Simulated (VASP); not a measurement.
# Au3C in VASP: notebook

Runs on Au3C. Level: PBEsol. Tasks: single point.

Everything below comes from runs of VASP 6.6.1. Logs are shortened: lines on timing, memory, paths and dates and some standing lists are left out, and cuts for length are marked.

## 1. The cell of the first run

The cell holds a slab with vacuum, 4 atoms: a = 2.888 Å, b = 2.888 Å, c = 19.533 Å, α = 90.00°, β = 90.00°, γ = 90.00°.

## 2. Single point, PBEsol

The input, INCAR:

```
SYSTEM = Au3C
  PREC = Accurate
  ENCUT = 520
  EDIFF = 1E-7
  ISMEAR = 0
  SIGMA = 0.1
  LREAL = .False.
  LASPH = .True.
  NELM = 60
  ALGO = Normal
  ISIF = 2
  LWAVE = .False.
  LCHARG = .True.
  LDIPOL = .True.
  IDIPOL = 3
  DIPOL = 0.5 0.5 0.361
  GGA = PS
  LELF = .True.
  LVHAR = .True.
  LVACPOTAV = .True.
  NBANDS = 26
```

The input, KPOINTS:

```
Automatic mesh
0
Gamma
  9 9 1
  0 0 0
```

The input, POSCAR:

```
Au3C
1.0
    2.8877312819      0.0000000000      0.0000000000
    0.0000000000      2.8877312819      0.0000000000
    0.0000000000      0.0000000000     19.5329374166
Au C
3 1
Direct
    0.5000000000      0.5000000000      0.2047823077
    0.0000000000      0.0000000000      0.3080165616
    0.5000000000      0.5000000000      0.4166053326
    0.5000000000      0.5000000000      0.5133045917
```

Potentials or basis: VASP PAW PBE potentials, release 64 (Au, C).

Started as:

```console
> cat potpaw_PBE.64/Au/POTCAR potpaw_PBE.64/C/POTCAR > POTCAR
> mpirun -np 1 vasp_std > vasp.out
```

OUTCAR:

```text
SYSTEM = Au3C
   PREC = Accurate
   ENCUT = 520
   EDIFF = 1E-7
   ISMEAR = 0
   LREAL = .False.
   LASPH = .True.
   NELM = 60
   ISIF = 2
   GGA = PS

 ion  position               nearest neighbor table
   1  0.500  0.500  0.205-   2 2.87   2 2.87   2 2.87   2 2.87
   2  0.000  0.000  0.308-   1 2.87   1 2.87   1 2.87   1 2.87   3 2.94   3 2.94   3 2.94   3 2.94

   3  0.500  0.500  0.417-   4 1.89   2 2.94   2 2.94   2 2.94   2 2.94
   4  0.500  0.500  0.513-   3 1.89

  LATTYP: Found a simple tetragonal cell.
 ALAT       =     2.8877312819
 C/A-ratio  =     6.7641118615

  Lattice vectors:

 A1 = (   2.8877312819,   0.0000000000,   0.0000000000)
 A2 = (   0.0000000000,   2.8877312819,   0.0000000000)
 A3 = (   0.0000000000,   0.0000000000,  19.5329374166)

Analysis of symmetry for initial positions (statically):
=====================================================================
 Subroutine PRICEL returns:
 Original cell was already a primitive cell.

 Routine SETGRP: Setting up the symmetry group for a
 simple tetragonal supercell.

 Subroutine GETGRP returns: Found  8 space group operations
 (whereof  8 operations were pure point group operations)
 out of a pool of 16 trial point group operations.

The static configuration has the point symmetry C_4v.

Analysis of symmetry for dynamics (positions and initial velocities):
=====================================================================
 Subroutine PRICEL returns:
 Original cell was already a primitive cell.

 Routine SETGRP: Setting up the symmetry group for a
 simple tetragonal supercell.

 Subroutine GETGRP returns: Found  8 space group operations
 (whereof  8 operations were pure point group operations)
 out of a pool of 16 trial point group operations.

The dynamic configuration has the point symmetry C_4v.

 Subroutine INISYM returns: Found  8 space group operations
 (whereof  8 operations are pure point group operations),
 and found     1 'primitive' translations

----------------------------------------------------------------------------------------

                                     Primitive cell

  volume of cell :     162.8850

  direct lattice vectors                    reciprocal lattice vectors
     2.887731282  0.000000000  0.000000000     0.346292609  0.000000000  0.000000000
     0.000000000  2.887731282  0.000000000     0.000000000  0.346292609  0.000000000
     0.000000000  0.000000000 19.532937417     0.000000000  0.000000000  0.051195577

  length of vectors
     2.887731282  2.887731282 19.532937417     0.346292609  0.346292609  0.051195577

  position of ions in fractional coordinates (direct lattice)
     0.500000000  0.500000000  0.204782308
     0.000000000  0.000000000  0.308016562
     0.500000000  0.500000000  0.416605333
     0.500000000  0.500000000  0.513304592

  ion indices of the primitive-cell ions
   primitive index   ion index
                 1           1
                 2           2
                 3           3
                 4           4

----------------------------------------------------------------------------------------

 KPOINTS: Automatic mesh

Automatic generation of k-mesh.
 Grid dimensions read from file:
 generate k-points for:    9    9    1

 Generating k-lattice:

  Cartesian coordinates                     Fractional coordinates (reciprocal lattice)
     0.038476957  0.000000000  0.000000000     0.111111111  0.000000000  0.000000000
     0.000000000  0.038476957  0.000000000     0.000000000  0.111111111  0.000000000
     0.000000000  0.000000000  0.051195577     0.000000000  0.000000000  1.000000000

  Length of vectors
     0.038476957  0.038476957  0.051195577

  Shift w.r.t. Gamma in fractional coordinates (k-lattice)
     0.000000000  0.000000000  0.000000000

 Subroutine IBZKPT returns following result:
 ===========================================

 Found     15 irreducible k-points:

 Following reciprocal coordinates:
            Coordinates               Weight
  0.000000  0.000000  0.000000      1.000000
  0.111111  0.000000  0.000000      4.000000
  0.222222  0.000000  0.000000      4.000000
  0.333333  0.000000  0.000000      4.000000
  0.444444  0.000000  0.000000      4.000000
  0.111111  0.111111  0.000000      4.000000
  0.222222  0.111111  0.000000      8.000000
  0.333333  0.111111  0.000000      8.000000
  0.444444  0.111111  0.000000      8.000000
  0.222222  0.222222  0.000000      4.000000
  0.333333  0.222222  0.000000      8.000000
  0.444444  0.222222  0.000000      8.000000
  0.333333  0.333333  0.000000      4.000000
  0.444444  0.333333  0.000000      8.000000
  0.444444  0.444444  0.000000      4.000000
   k-points           NKPTS =     15   k-points in BZ     NKDIM =     15   number of bands    NBANDS=     26
   number of dos      NEDOS =    301   number of ions     NIONS =      4
   total plane-waves  NPLWV =  86400
   dimension x,y,z NGX =    24 NGY =   24 NGZ =  150
   dimension x,y,z NGXF=    48 NGYF=   48 NGZF=  300
   ions per type =               3   1
   NGX,Y,Z   is equivalent  to a cutoff of  13.82, 13.82, 12.77 a.u.
   NGXF,Y,Z  is equivalent  to a cutoff of  27.63, 27.63, 25.53 a.u.
 SYSTEM =  Au3C
   PREC   = accura    normal or accurate (medium, high low for compatibility)
   ISTART =      0    job   : 0-new  1-cont  2-samecut
   ICHARG =      2    charge: 1-file 2-atom 10-const
   ISPIN  =      1    spin polarized calculation?
   LNONCOLLINEAR =      F non collinear calculations
   LSORBIT =      F    spin-orbit coupling
   LASPH  =      T    aspherical Exc in radial PAW
   ENCUT  =  520.0 eV  38.22 Ry    6.18 a.u.   5.37  5.37 36.32*2*pi/ulx,y,z
   NELM   =     60;   NELMIN=  2; NELMDL= -5     # of ELM steps
   EDIFF  = 0.1E-06   stopping-criterion for ELM
   LREAL  =      F    real-space projection
   EDIFFG = 0.1E-05   stopping-criterion for IOM
   NSW    =      0    number of steps for IOM
   IBRION =     -1    ionic relax: 0-MD 1-quasi-New 2-CG
   NFREE  =      0    steps in history (QN), initial steepest desc. (CG)
   ISIF   =      2    stress and relaxation
   ISYM   =      2    0-nonsym 1-usesym 2-fastsym
   POTIM  = 0.5000    time-step for ionic-motion
   TEBEG  =    0.0;   TEEND  =   0.0 temperature during run
   PSTRESS=    0.0 pullay stress
   NELECT =      37.0000    total number of electrons
   NUPDOWN=      -1.0000    fix difference up-down
   EMIN   =  10.00;   EMAX   =-10.00  energy-range for DOS
   EFERMI =   0.00;   METHOD = LEGACY
   ISMEAR =     0;   SIGMA  =   0.10  broadening in eV -4-tet -1-fermi 0-gaus
   EFERMI_NEDOS =   21; number of points for ismear=-14 and -15
   IALGO  =     38    algorithm
   IMIX   =      4    mixing-type and parameters
     AMIX     =   0.40;   BMIX     =  1.00
     AMIX_MAG =   1.60;   BMIX_MAG =  1.00
  volume/ion in A,a.u.               =      40.72       274.80
  Fermi-wavevector in a.u.,A,eV,Ry     =   0.998884  1.887617 13.575473  0.997769
  Thomas-Fermi vector in A             =   2.131137
   LORBIT       =      0    0 simple, 1 ext, 2 COOP (PROOUT), +10 PAW based schemes
   GGA     = PS    functional components
   LHFCALC =     F    Hartree Fock is set to
   AEXX    =    0.0000 exact exchange contribution
   IVDW    =     0    specifies the selected vdW correction
   LEPSILON=     F    determine dielectric tensor
   LRPA    =     F    only Hartree local field effects (RPA)
 non-spin polarized calculation
 Gauss-broadening in eV      SIGMA  =   0.10
  energy-cutoff  :      520.00
  volume of cell :      162.89
 maximum number of plane-waves:      4431
 NGX is ok and might be reduce to    24

 dipolmoment           0.000000      0.000000     -0.086527 electrons x Angstroem

 number of electron      37.0000005 magnetization

 dipolmoment           0.000000      0.000000      0.070909 electrons x Angstroem

 Free energy of the ion-electron system (eV)
  ---------------------------------------------------
  ext. energy  EPLUGINS =         0.00000000
  ---------------------------------------------------
  free energy    TOTEN  =       -15.10646269 eV

  energy without entropy =      -15.09043011  energy(sigma->0) =      -15.09844640

 E-fermi :  -0.6382     XC(G=0):  -5.6705

 val. band max:       -0.7102388407   @ k =   0.4444   0.1111   0.0000
 cond. band min:      -0.6280358070   @ k =   0.3333   0.2222   0.0000
 fundamental gap:      0.0822030337
 Fermi energy:        -0.6381804109

 k-point     1 :       0.0000    0.0000    0.0000
  band No.  band energies     occupation
      1     -12.1698      2.00000
      2      -9.3015      2.00000
      3      -7.7831      2.00000
      4      -7.0807      2.00000
      5      -7.0452      2.00000
      6      -6.3503      2.00000
[... 18 lines left out ...]
     25       6.7135      0.00000
     26       6.9424      0.00000

 k-point     2 :       0.1111    0.0000    0.0000
  band No.  band energies     occupation
      1     -12.0613      2.00000
      2      -9.0591      2.00000
      3      -7.5944      2.00000
      4      -6.9368      2.00000
      5      -6.8534      2.00000
      6      -6.2076      2.00000
[... 18 lines left out ...]
     25       6.8677      0.00000
     26       7.0879      0.00000

 k-point     3 :       0.2222    0.0000    0.0000
  band No.  band energies     occupation
      1     -11.7746      2.00000
      2      -8.4427      2.00000
      3      -7.2893      2.00000
      4      -6.6811      2.00000
      5      -6.3505      2.00000
      6      -5.9381      2.00000
[... 311 lines left out ...]
 k-point    14 :       0.4444    0.3333    0.0000
  band No.  band energies     occupation
      1     -10.6063      2.00000
      2      -7.1122      2.00000
      3      -6.9337      2.00000
      4      -6.7326      2.00000
      5      -6.5890      2.00000
      6      -5.8451      2.00000
[... 18 lines left out ...]
     25       6.9545      0.00000
     26       8.1437      0.00000

 k-point    15 :       0.4444    0.4444    0.0000
  band No.  band energies     occupation
      1     -10.4214      2.00000
      2      -7.1345      2.00000
      3      -7.1139      2.00000
      4      -6.9826      2.00000
      5      -6.8656      2.00000
      6      -5.9946      2.00000
[... 18 lines left out ...]
     25       6.2838      0.00000
     26       6.5167      0.00000

------------------------ aborting loop because EDIFF is reached ----------------------------------------

  FORCE on cell =-STRESS in cart. coord.  units (eV):
  Direction    XX          YY          ZZ          XY          YZ          ZX
  --------------------------------------------------------------------------------------
  -------------------------------------------------------------------------------------
  Total       -3.3817939     -3.3817939     -0.0648623      0.0000000      0.0000000      0.0000000
  in kB      -33.2641634    -33.2641634     -0.6380017      0.0000000      0.0000000      0.0000000
  external PRESSURE =     -22.3887762 kB  Pullay stress =       0.0000000 kB

 VOLUME and BASIS-vectors are now :
 -----------------------------------------------------------------------------
  energy-cutoff  :      520.00
  volume of cell :      162.89
      direct lattice vectors                 reciprocal lattice vectors
     2.887731282  0.000000000  0.000000000     0.346292609  0.000000000  0.000000000
     0.000000000  2.887731282  0.000000000     0.000000000  0.346292609  0.000000000
     0.000000000  0.000000000 19.532937417     0.000000000  0.000000000  0.051195577

 POSITION                                       TOTAL-FORCE (eV/Angst)
 -----------------------------------------------------------------------------------
      1.44387      1.44387      4.00000        -0.000000     -0.000000      0.085185
      0.00000      0.00000      6.01647         0.000000      0.000000     -0.063907
      1.44387      1.44387      8.13753         0.000000      0.000000     -0.123497
      1.44387      1.44387     10.02635         0.000000      0.000000      0.102219
 -----------------------------------------------------------------------------------
    total drift:                                0.000000     -0.000000     -0.000006

  FREE ENERGIE OF THE ION-ELECTRON SYSTEM (eV)
  ---------------------------------------------------
  free  energy   TOTEN  =       -15.1064626899 eV

  energy  without entropy=      -15.0904301061  energy(sigma->0) =      -15.09844640

 vacuum level on the upper side and lower side of the slab         6.151         4.612
```

Wall time 2 min (1 thread of AMD EPYC 7R13 (Zen 3), shared host); peak memory 0.26 GiB.

What came out:

* Free energy: -15.1065 eV
* Largest force: 0.123 eV/Å
* Band gap on the k mesh: zero (an odd number of electrons rules out a gap without spin polarisation)

Forces in eV/Å, atoms in the order of the input:
```
Au   0.000  0.000  0.085
Au   0.000  0.000 -0.064
Au   0.000  0.000 -0.123
C    0.000  0.000  0.102
```

Caveat: the PAW data sets were made with another functional, which shifts forces and pressure a little; spin-orbit coupling is left out, which moves the levels of the heavy elements.

## 3. Single point, PBEsol

The input, INCAR:

```
SYSTEM = Au3C
  ALGO = Normal
  DIPOL = 0.5 0.5 0.344
  EDIFF = 1E-6
  ENCUT = 520
  GGA = PS
  IDIPOL = 3
  ISIF = 2
  ISMEAR = 0
  LASPH = .TRUE.
  LCHARG = .TRUE.
  LDIPOL = .TRUE.
  LELF = .TRUE.
  LREAL = .FALSE.
  LVACPOTAV = .TRUE.
  LVHAR = .TRUE.
  LWAVE = .FALSE.
  NBANDS = 26
  NELM = 60
  PREC = Accurate
  SIGMA = 0.1
```

The input, KPOINTS:

```
k-points
0
G
  9 9 1
  0 0 0
```

POSCAR, as its differences from that of step 2:

```diff
@@ -10,3 +10,3 @@
     0.0000000000      0.0000000000      0.3080165616
-    0.5000000000      0.5000000000      0.4166053326
-    0.5000000000      0.5000000000      0.5133045917
+    0.5000000000      0.5000000000      0.4467885275
+    1.0000000000      1.0000000000      0.4144858360
```

Potentials or basis: VASP PAW PBE potentials, release 64 (Au, C).

Started as:

```console
> cat potpaw_PBE.64/Au/POTCAR potpaw_PBE.64/C/POTCAR > POTCAR
> mpirun -np 1 vasp_std > vasp.out
```

It took 1.7 min on 1 thread of AMD EPYC 7R13 (Zen 3), shared host; peak memory 0.26 GiB.

The run converged. Its results:

```yaml
Free_energy: -16.8641 eV
Largest_force: 0.065 eV/Å
Band_gap_on_the_k_mesh: zero (an odd number of electrons rules out a gap without spin polarisation)
```

Forces on the atoms (eV/Å):
```
Au   0.000  0.000 -0.059
Au   0.000  0.000  0.065
Au   0.000  0.000  0.007
C    0.000  0.000 -0.013
```

Levels at points of the mesh, in eV from the Fermi level:
| k point | band 16 | band 17 | band 18 | band 19 | band 20 | band 21 | band 22 | band 23 |
| --- | --- | --- | --- | --- | --- | --- | --- | --- |
| (0.00, 0.00, 0.00) | -1.87 | -1.87 | -1.56 | -0.01 | 0.82 | 0.82 | 2.95 | 4.69 |

Caveat: the PAW data sets were made with another functional, which shifts forces and pressure a little; spin-orbit coupling is left out, which moves the levels of the heavy elements.

The gap in the log of VASP goes by the Fermi energy; the results here count the filled bands.